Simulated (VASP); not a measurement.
# BaZrO3 (Pm-3m) in VASP: single point with PBE

Aim: the single point of BaZrO3 with PBE.

Program: VASP 6.6.1. These are calculated values, not measurements. Logs are shortened: lines on timing, memory, paths and dates and some standing lists are left out, and cuts for length are marked.

## Step 1: The cell of the first run

Symmetry: Pm-3m, No. 221, cubic system. Conventional cell: a = 4.082 Å, b = 4.082 Å, c = 4.082 Å, α = 90.00°, β = 90.00°, γ = 90.00°. Ba (site symmetry m-3m) has 12 O at 2.89 Å and 8 Zr at 3.54 Å within 3.8 Å. Within 2.7 Å of Zr (site symmetry m-3m) lie 6 O at 2.04 Å. Within 2.7 Å of O (site symmetry 4/mmm) lie 2 Zr at 2.04 Å.

## Step 2: Single point, PBE

INCAR reads:

```
SYSTEM = BaZrO3
ALGO = Normal
EDIFF = 1E-6
ENCUT = 600
GGA = PE
GGA_COMPAT = .FALSE.
ISIF = 2
ISMEAR = -1
LASPH = .TRUE.
LCHARG = .FALSE.
LREAL = .FALSE.
LWAVE = .FALSE.
NBANDS = 28
NELM = 120
PREC = Accurate
SIGMA = 0.1
```

KPOINTS reads:

```
k-points
0
G
  6 6 6
  0 0 0
```

POSCAR reads:

```
BaZrO3
1.0
    4.0820500000      0.0000000000      0.0000000000
    0.0000000000      4.0820500000      0.0000000000
    0.0000000000      0.0000000000      4.0820500000
Ba Zr O
1 1 3
Direct
    0.5000000000      0.5000000000      0.5000000000
    0.0000000000      0.0000000000      0.0000000000
    0.0000000000      0.0000000000      0.5000000000
    0.5000000000      0.0000000000      0.0000000000
    0.0000000000      0.5000000000      0.0000000000
```

Potentials or basis: VASP PAW PBE potentials, release 64 (Ba_sv, Zr_sv, O).

Launch:

```bash
$ cat potpaw_PBE.64/Ba_sv/POTCAR potpaw_PBE.64/Zr_sv/POTCAR potpaw_PBE.64/O/POTCAR > POTCAR
$ mpirun -np 1 vasp_std > vasp.out
```

OUTCAR:

```text
SYSTEM = BaZrO3
   EDIFF = 1E-6
   ENCUT = 600
   GGA = PE
   ISIF = 2
   ISMEAR = -1
   LASPH = .TRUE.
   LREAL = .FALSE.
   NELM = 120
   PREC = Accurate

 ion  position               nearest neighbor table
   1  0.500  0.500  0.500-   3 2.89   4 2.89   5 2.89   4 2.89   5 2.89   3 2.89   4 2.89   4 2.89
                             3 2.89   5 2.89   5 2.89   3 2.89   2 3.54   2 3.54   2 3.54   2 3.54
   2  0.000  0.000  0.000-   3 2.04   4 2.04   5 2.04   3 2.04   5 2.04   4 2.04   1 3.54   1 3.54
                             1 3.54   1 3.54   1 3.54   1 3.54   1 3.54   1 3.54
   3  0.000  0.000  0.500-   2 2.04   2 2.04   1 2.89   1 2.89   1 2.89   1 2.89
   4  0.500  0.000  0.000-   2 2.04   2 2.04   1 2.89   1 2.89   1 2.89   1 2.89
   5  0.000  0.500  0.000-   2 2.04   2 2.04   1 2.89   1 2.89   1 2.89   1 2.89

  LATTYP: Found a simple cubic cell.
 ALAT       =     4.0820500000

  Lattice vectors:

 A1 = (   4.0820500000,   0.0000000000,   0.0000000000)
 A2 = (   0.0000000000,   4.0820500000,   0.0000000000)
 A3 = (   0.0000000000,   0.0000000000,   4.0820500000)

Analysis of symmetry for initial positions (statically):
=====================================================================
 Subroutine PRICEL returns:
 Original cell was already a primitive cell.

 Routine SETGRP: Setting up the symmetry group for a
 simple cubic supercell.

 Subroutine GETGRP returns: Found 48 space group operations
 (whereof 48 operations were pure point group operations)
 out of a pool of 48 trial point group operations.

The static configuration has the point symmetry O_h .

Analysis of symmetry for dynamics (positions and initial velocities):
=====================================================================
 Subroutine PRICEL returns:
 Original cell was already a primitive cell.

 Routine SETGRP: Setting up the symmetry group for a
 simple cubic supercell.

 Subroutine GETGRP returns: Found 48 space group operations
 (whereof 48 operations were pure point group operations)
 out of a pool of 48 trial point group operations.

The dynamic configuration has the point symmetry O_h .

 Subroutine INISYM returns: Found 48 space group operations
 (whereof 48 operations are pure point group operations),
 and found     1 'primitive' translations

----------------------------------------------------------------------------------------

                                     Primitive cell

  volume of cell :      68.0197

  direct lattice vectors                    reciprocal lattice vectors
     4.082050000  0.000000000  0.000000000     0.244974951  0.000000000  0.000000000
     0.000000000  4.082050000  0.000000000     0.000000000  0.244974951  0.000000000
     0.000000000  0.000000000  4.082050000     0.000000000  0.000000000  0.244974951

  length of vectors
     4.082050000  4.082050000  4.082050000     0.244974951  0.244974951  0.244974951

  position of ions in fractional coordinates (direct lattice)
     0.500000000  0.500000000  0.500000000
     0.000000000  0.000000000  0.000000000
     0.000000000  0.000000000  0.500000000
     0.500000000  0.000000000  0.000000000
     0.000000000  0.500000000  0.000000000

  ion indices of the primitive-cell ions
   primitive index   ion index
                 1           1
                 2           2
                 3           3
                 4           4
                 5           5

----------------------------------------------------------------------------------------

 KPOINTS: k-points

Automatic generation of k-mesh.
 Grid dimensions read from file:
 generate k-points for:    6    6    6

 Generating k-lattice:

  Cartesian coordinates                     Fractional coordinates (reciprocal lattice)
     0.040829159  0.000000000  0.000000000     0.166666667  0.000000000  0.000000000
     0.000000000  0.040829159  0.000000000     0.000000000  0.166666667  0.000000000
     0.000000000  0.000000000  0.040829159     0.000000000  0.000000000  0.166666667

  Length of vectors
     0.040829159  0.040829159  0.040829159

  Shift w.r.t. Gamma in fractional coordinates (k-lattice)
     0.000000000  0.000000000  0.000000000

 Subroutine IBZKPT returns following result:
 ===========================================

 Found     20 irreducible k-points:

 Following reciprocal coordinates:
            Coordinates               Weight
  0.000000  0.000000  0.000000      1.000000
  0.166667  0.000000  0.000000      6.000000
  0.333333  0.000000  0.000000      6.000000
  0.500000  0.000000  0.000000      3.000000
  0.166667  0.166667  0.000000     12.000000
  0.333333  0.166667  0.000000     24.000000
[... 12 lines left out ...]
  0.500000  0.500000  0.333333      6.000000
  0.500000  0.500000  0.500000      1.000000
   k-points           NKPTS =     20   k-points in BZ     NKDIM =     20   number of bands    NBANDS=     28
   number of dos      NEDOS =    301   number of ions     NIONS =      5
   total plane-waves  NPLWV =  46656
   dimension x,y,z NGX =    36 NGY =   36 NGZ =   36
   dimension x,y,z NGXF=    72 NGYF=   72 NGZF=   72
   ions per type =               1   1   3
   NGX,Y,Z   is equivalent  to a cutoff of  14.66, 14.66, 14.66 a.u.
   NGXF,Y,Z  is equivalent  to a cutoff of  29.32, 29.32, 29.32 a.u.
 SYSTEM =  BaZrO3
   PREC   = accura    normal or accurate (medium, high low for compatibility)
   ISTART =      0    job   : 0-new  1-cont  2-samecut
   ICHARG =      2    charge: 1-file 2-atom 10-const
   ISPIN  =      1    spin polarized calculation?
   LNONCOLLINEAR =      F non collinear calculations
   LSORBIT =      F    spin-orbit coupling
   LASPH  =      T    aspherical Exc in radial PAW
   ENCUT  =  600.0 eV  44.10 Ry    6.64 a.u.   8.15  8.15  8.15*2*pi/ulx,y,z
   NELM   =    120;   NELMIN=  2; NELMDL= -5     # of ELM steps
   EDIFF  = 0.1E-05   stopping-criterion for ELM
   LREAL  =      F    real-space projection
   EDIFFG = 0.1E-04   stopping-criterion for IOM
   NSW    =      0    number of steps for IOM
   IBRION =     -1    ionic relax: 0-MD 1-quasi-New 2-CG
   NFREE  =      0    steps in history (QN), initial steepest desc. (CG)
   ISIF   =      2    stress and relaxation
   ISYM   =      2    0-nonsym 1-usesym 2-fastsym
   POTIM  = 0.5000    time-step for ionic-motion
   TEBEG  =    0.0;   TEEND  =   0.0 temperature during run
   PSTRESS=    0.0 pullay stress
   NELECT =      40.0000    total number of electrons
   NUPDOWN=      -1.0000    fix difference up-down
   EMIN   =  10.00;   EMAX   =-10.00  energy-range for DOS
   EFERMI =   0.00;   METHOD = LEGACY
   ISMEAR =    -1;   SIGMA  =   0.10  broadening in eV -4-tet -1-fermi 0-gaus
   EFERMI_NEDOS =   21; number of points for ismear=-14 and -15
   IALGO  =     38    algorithm
   IMIX   =      4    mixing-type and parameters
     AMIX     =   0.40;   BMIX     =  1.00
     AMIX_MAG =   1.60;   BMIX_MAG =  1.00
  volume/ion in A,a.u.               =      13.60        91.80
  Fermi-wavevector in a.u.,A,eV,Ry     =   1.371565  2.591883 25.595165  1.881192
  Thomas-Fermi vector in A             =   2.497251
   LORBIT       =      0    0 simple, 1 ext, 2 COOP (PROOUT), +10 PAW based schemes
   GGA     = PE    functional components
   LHFCALC =     F    Hartree Fock is set to
   AEXX    =    0.0000 exact exchange contribution
   IVDW    =     0    specifies the selected vdW correction
   LEPSILON=     F    determine dielectric tensor
   LRPA    =     F    only Hartree local field effects (RPA)
 non-spin polarized calculation
  energy-cutoff  :      600.00
  volume of cell :       68.02
 maximum number of plane-waves:      2301
 NGX is ok and might be reduce to    36
   NGX = 17   NGY = 17   NGZ = 17

 number of electron      39.9999987 magnetization

 Free energy of the ion-electron system (eV)
  ---------------------------------------------------
  ext. energy  EPLUGINS =         0.00000000
  ---------------------------------------------------
  free energy    TOTEN  =       -41.24621852 eV

  energy without entropy =      -41.24621850  energy(sigma->0) =      -41.24621851

 E-fermi :   6.1304     XC(G=0): -11.1772

 val. band max:        4.3754003265   @ k =   0.5000   0.5000   0.5000
 cond. band min:       7.7285844517   @ k =   0.0000   0.0000   0.0000
 fundamental gap:      3.3531841252
 Fermi energy:         6.1303609849

 k-point     1 :       0.0000    0.0000    0.0000
  band No.  band energies     occupation
      1     -42.1488      2.00000
      2     -20.7114      2.00000
      3     -20.4307      2.00000
      4     -20.4307      2.00000
      5     -20.4307      2.00000
      6     -12.1193      2.00000
[... 20 lines left out ...]
     27      12.6991      0.00000
     28      12.6991      0.00000

 k-point     2 :       0.1667    0.0000    0.0000
  band No.  band energies     occupation
      1     -42.1474      2.00000
      2     -20.7913      2.00000
      3     -20.4280      2.00000
      4     -20.4280      2.00000
      5     -20.4216      2.00000
      6     -12.1609      2.00000
[... 20 lines left out ...]
     27      12.7027      0.00000
     28      13.0385      0.00000

 k-point     3 :       0.3333    0.0000    0.0000
  band No.  band energies     occupation
      1     -42.1447      2.00000
      2     -20.9528      2.00000
      3     -20.4226      2.00000
      4     -20.4226      2.00000
      5     -20.3908      2.00000
      6     -12.3268      2.00000
[... 20 lines left out ...]
     27      12.7057      0.00000
     28      13.1065      0.00000

 k-point     4 :       0.5000    0.0000    0.0000
  band No.  band energies     occupation
      1     -42.1434      2.00000
      2     -21.0313      2.00000
      3     -20.4199      2.00000
      4     -20.4199      2.00000
      5     -20.3726      2.00000
      6     -12.4118      2.00000
[... 454 lines left out ...]
     27      13.1290      0.00000
     28      13.8478      0.00000

 k-point    19 :       0.5000    0.5000    0.3333
  band No.  band energies     occupation
      1     -42.1341      2.00000
      2     -20.7757      2.00000
      3     -20.7757      2.00000
      4     -20.6868      2.00000
      5     -20.5327      2.00000
      6     -11.0199      2.00000
[... 20 lines left out ...]
     27      13.4039      0.00000
     28      14.1965      0.00000

 k-point    20 :       0.5000    0.5000    0.5000
  band No.  band energies     occupation
      1     -42.1328      2.00000
      2     -20.7718      2.00000
      3     -20.7718      2.00000
      4     -20.7718      2.00000
      5     -20.5195      2.00000
      6     -10.6442      2.00000
[... 20 lines left out ...]
     27      14.0548      0.00000
     28      14.0548      0.00000

------------------------ aborting loop because EDIFF is reached ----------------------------------------

  FORCE on cell =-STRESS in cart. coord.  units (eV):
  Direction    XX          YY          ZZ          XY          YZ          ZX
  --------------------------------------------------------------------------------------
  -------------------------------------------------------------------------------------
  Total        8.9328183      8.9328183      8.9328183      0.0000000      0.0000000      0.0000000
  in kB      210.4089073    210.4089073    210.4089073      0.0000000      0.0000000      0.0000000
  external PRESSURE =     210.4089073 kB  Pullay stress =       0.0000000 kB

 VOLUME and BASIS-vectors are now :
 -----------------------------------------------------------------------------
  energy-cutoff  :      600.00
  volume of cell :       68.02
      direct lattice vectors                 reciprocal lattice vectors
     4.082050000  0.000000000  0.000000000     0.244974951  0.000000000  0.000000000
     0.000000000  4.082050000  0.000000000     0.000000000  0.244974951  0.000000000
     0.000000000  0.000000000  4.082050000     0.000000000  0.000000000  0.244974951

 POSITION                                       TOTAL-FORCE (eV/Angst)
 -----------------------------------------------------------------------------------
      2.04102      2.04102      2.04102         0.000000      0.000000      0.000000
      0.00000      0.00000      0.00000         0.000000      0.000000      0.000000
      0.00000      0.00000      2.04102         0.000000      0.000000      0.000000
      2.04102      0.00000      0.00000         0.000000      0.000000      0.000000
      0.00000      2.04102      0.00000         0.000000      0.000000      0.000000
 -----------------------------------------------------------------------------------
    total drift:                                0.000000      0.000000     -0.000000

  FREE ENERGIE OF THE ION-ELECTRON SYSTEM (eV)
  ---------------------------------------------------
  free  energy   TOTEN  =       -41.2462185199 eV

  energy  without entropy=      -41.2462184993  energy(sigma->0) =      -41.24621851
```

Wall time 40 s (1 thread of Intel Xeon (Emerald Rapids), shared host); peak memory 0.23 GiB.

Results:

| Item | Value |
| --- | --- |
| Free energy | -41.2462 eV |
| Pressure | 21.0 GPa |
| Band gap on the k mesh | 3.35 eV (least direct gap 3.47 eV) |

Levels at points of the mesh, in eV from the valence-band top:
```tsv
k point	band 16	band 17	band 18	band 19	band 20	band 21	band 22	band 23	band 24	band 25
(0.00, 0.00, 0.00)	-1.11	-1.11	-0.11	-0.11	-0.11	3.35	3.35	3.35	4.75	4.75
(0.50, 0.00, 0.00)	-1.88	-1.84	-1.84	-0.30	-0.30	3.88	6.25	6.25	6.73	7.10
(0.50, 0.50, 0.00)	-2.66	-0.91	-0.91	-0.56	-0.09	6.20	6.20	6.90	6.99	8.31
(0.50, 0.50, 0.50)	-2.56	-2.56	0.00	0.00	0.00	6.30	6.30	6.30	7.71	7.71
```

Caveat: the cell stands under pressure; spin-orbit coupling is left out, which moves the levels of the heavy elements.
